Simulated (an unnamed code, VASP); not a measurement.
One calculation of S, two programs

```
S
1.0
    -1.18716    1.18716    4.09258
     1.18716   -1.18716    4.09258
     1.18716    1.18716   -4.09258
S
1
Direct
  0.00000 0.00000 0.00000
```

Alike in both runs: functional PBE; k mesh 8 × 8 × 8; occupations gaussian, width 0.1 eV; no spin polarisation.

The unnamed code relaxed the structure, and its values are those at the end. VASP's run is a single point on that final structure, the one shown.

```csv
,VASP,unnamed code
version,VASP 6.6.1,unnamed code
potentials or method,"VASP PAW PBE potentials, release 64 (S)","scalar-relativistic, plane waves, PAW"
plane-wave cutoff (eV),500,420
valence electrons in the cell,6,6
```

```tsv
	VASP	unnamed code	unnamed code less VASP
gap on the k mesh at the Fermi level (eV)	none	none	-
pressure (GPa)	-0.1	0.1	+0.21
```

A gap of «none» marks a metal or a gap that the smearing closes.

The k mesh is coarse, so the values compare programs but aren't converged.

How long it took:

|  | unnamed code | VASP |
| --- | --- | --- |
| wall time | 3.8 s | not given |
| run on | 4 threads | 1 core |
| processor | not recorded | Intel Xeon 8259CL |
| launch command | `dft run input.yaml --threads 4 --pin off --max-ram 8192MiB --backend cpu --events-out ev --progress --plain --runs-dir out` | `mpirun -np 1 vasp_std > vasp.out` |

Each run was timed once on a host shared with other jobs, which can slow it. The unnamed code's time covers its whole relaxation, of 22 steps. The unnamed code was a development build. These times show the scale of the cost.
